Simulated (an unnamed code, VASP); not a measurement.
**One calculation of GaSb, two programs**

```
Ga Sb
1.0
    -1.62656    2.65618    2.97273
     1.62656   -2.65618    2.97273
     1.62656    2.65618   -2.97273
Ga Sb
1 1
Direct
  0.00000 0.00000 0.00000
  0.50000 0.50000 0.00000
```

Change from the starting cell: volume 25.687 Å^3 an atom, stretch along a over the lengths across it, relative to the relaxed cell 0.9736.

Alike in both runs: task single point; functional LDA; k mesh 18 × 18 × 18; occupations gaussian, width 0.15 eV; no spin polarisation.

```csv
,VASP,unnamed code
version,VASP 6.6.1,unnamed code
potentials or method,"VASP PAW LDA potentials, release 64 (Ga_d, Sb)","scalar-relativistic, plane waves, PAW"
plane-wave cutoff (eV),520,420
valence electrons in the cell,18,28
```

```tsv
	VASP	unnamed code	unnamed code less VASP
gap on the k mesh at the Fermi level (eV)	none	none	-
pressure (GPa)	-6.9	-6.9	+0.05
traceless stress, the component that is largest in VASP (GPa)	-0.85	-0.84	+0.013
```

The unnamed code warns that its potentials were made for another functional, while VASP's fit it. LDA's correlation is that of Perdew and Zunger in VASP and of Perdew and Wang (1992) in the unnamed code. A gap of «none» marks a metal or a gap that the smearing closes. VASP's potentials hold 18 valence electrons a cell and the unnamed code's 28, so a difference there can come from the potentials and not from the codes.

Spin-orbit coupling is off throughout.

Run times:

|  | VASP | unnamed code |
| --- | --- | --- |
| wall time | not given | 40 s |
| run on | 1 core | 2 threads |
| processor | Intel Xeon 6975P-C (Granite Rapids) | Arm Neoverse N1 |
| launch command | `mpirun -np 1 vasp_std > vasp.out` | `dft run input.yaml --threads 2 --pin off --max-ram 4096MiB --backend cpu --events-out ev --progress --plain --runs-dir out` |

Each time is that of a single run on a host shared with other jobs, which can slow it. A time includes anything else that the run computed. The unnamed code was a development build.
